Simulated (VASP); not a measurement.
A run of VASP 6.6.1 is set up as follows.

The input INCAR:

```
SYSTEM = TaWSe2S2
PREC     = Accurate       ! precision mode
ENCUT    = 400            ! plane-wave cutoff, eV
EDIFF    = 1E-6           ! SCF threshold, eV
ISMEAR   = 0              ! smearing method
SIGMA    = 0.04           ! smearing width, eV
LREAL    = .FALSE.        ! projectors in reciprocal space
LASPH    = .TRUE.         ! aspherical terms in the spheres
NELM     = 120            ! most SCF steps
ALGO     = Normal         ! electronic algorithm
ISIF     = 2              ! what is computed and relaxed
LWAVE    = .FALSE.        ! write WAVECAR
LCHARG   = .FALSE.        ! write CHGCAR
LDIPOL   = .TRUE.       
IDIPOL   = 3            
DIPOL    = 0.5 0.5 0.502
GGA      = PS             ! functional
NBANDS   = 34             ! bands
GGA_COMPAT= .FALSE.      
NELMDL   = -8
```

Contents of KPOINTS:

```
Automatic mesh
0
G
  12 12 1
  0 0 0
```

The input POSCAR:

```
TaWSe2S2
1.0
    3.2677705840      0.0000000000      0.0000000000
   -1.6338852920      2.8299723394      0.0000000000
    0.0000000000      0.0000000000     24.6800000000
Se W S Ta
2 1 2 1
Direct
    0.6666666667      0.3333333333      0.3120705569
    0.6666666667      0.3333333333      0.4474729546
    0.3333333333      0.6666666667      0.3798868447
    0.0000000000      0.0000000000      0.5616886658
    0.0000000000      0.0000000000      0.6885636197
    0.3333333333      0.6666666667      0.6249040681
```

Potentials or basis: VASP PAW PBE potentials, release 64 (Se, W_sv, S, Ta_pv).

Launch:

```sh
$ cat potpaw_PBE.64/Se/POTCAR potpaw_PBE.64/W_sv/POTCAR potpaw_PBE.64/S/POTCAR potpaw_PBE.64/Ta_pv/POTCAR > POTCAR
$ mpirun -np 1 vasp_std > vasp.out
```

Task: Predict the largest force.

Result: 0.117 eV/Å.

Task: What does it give for the band gap on the k mesh?

Result: Zero (an odd number of electrons rules out a gap without spin polarisation).

Forces on the atoms (eV/Å):
```
Se   0.000  0.000 -0.117
Se   0.000  0.000  0.045
W    0.000  0.000 -0.046
S    0.000  0.000  0.004
S    0.000  0.000  0.073
Ta   0.000  0.000  0.040
```

Caveat: the PAW data sets were made with another functional, which shifts forces and pressure a little; spin-orbit coupling is left out, which moves the levels of the heavy elements; an odd number of electrons without spin polarisation forces a metal; a magnetic or distorted state may lie lower.

Timing: the PBEsol single point behind this (6 atoms in its input) needed 6.8 min on one MPI rank of Intel Xeon 8481C. The host was shared with other jobs.
